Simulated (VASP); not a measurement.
# HfO2: single point with PBEsol+D3(BJ)

Crystal: HfO2.

```
Hf O
1.0
     5.01352    0.00000    0.00000
     0.00000    5.07984    0.00000
    -0.84113    0.00000    5.10743
Hf O
4 8
Direct
  0.27550 0.46030 0.70800
  0.72450 0.96030 0.79200
  0.72450 0.53970 0.29200
  0.27550 0.03970 0.20800
  0.07420 0.16840 0.84670
  0.92580 0.66840 0.65330
  0.92580 0.83160 0.15330
  0.07420 0.33160 0.34670
  0.44870 0.74190 0.98010
  0.55130 0.24190 0.51990
  0.55130 0.25810 0.01990
  0.44870 0.75810 0.48010
```

```json
{
 "Program": "VASP 6.6.1",
 "Task": "single point",
 "Functional": "PBEsol",
 "Dispersion": "D3(BJ)",
 "Potentials or basis": "VASP PAW PBE potentials, release 64 (Hf_pv, O)",
 "Cutoff": "520 eV",
 "k mesh": "5 × 5 × 5",
 "Occupations": "fermi-dirac, width 0.05 eV",
 "Spin": "no spin polarisation",
 "Dipole correction": "no",
 "Further INCAR settings": "ALGO = Normal; EDIFF = 1e-07; NBANDS = 56"
}
```

The pressure is 8.8 GPa, the largest force is 0.619 eV/Å and the band gap on the k mesh is 4.27 eV (least direct gap 4.32 eV). The dispersion energy per atom is -0.227 eV.

Forces in eV/Å, atoms in the order of the input:
```
Hf   0.545  0.099  0.198
Hf  -0.545  0.099 -0.198
Hf  -0.545 -0.099 -0.198
Hf   0.545 -0.099  0.198
O   -0.508 -0.242 -0.257
O    0.508 -0.242  0.257
O    0.508  0.242  0.257
O   -0.508  0.242 -0.257
O   -0.272  0.059 -0.003
O    0.272  0.059  0.003
O    0.272 -0.059  0.003
O   -0.272 -0.059 -0.003
```

Stress tensor (GPa, compression positive):
```
8.89 0.00 0.95
0.00 8.62 0.00
0.95 0.00 8.92
```

Levels at points of the mesh, in eV from the valence-band top:
| k point | band 40 | band 41 | band 42 | band 43 | band 44 | band 45 | band 46 | band 47 | band 48 | band 49 |
| --- | --- | --- | --- | --- | --- | --- | --- | --- | --- | --- |
| (0.00, 0.00, 0.00) | -1.01 | -0.55 | -0.45 | -0.10 | 0.00 | 4.66 | 5.31 | 5.51 | 5.76 | 5.96 |

Wall time 5 min on 1 thread of Intel(R) Xeon(R) Platinum 8259CL CPU @ 2.50GHz (Skylake/Cascade Lake) (shared host), peak memory 0.37 GiB.

Caveat: the cell stands under pressure; the PAW data sets were made with another functional, which shifts forces and pressure a little; spin-orbit coupling is left out, which moves the levels of the heavy elements. A hybrid or GW would open this gap; PBEsol tends to underestimate it.
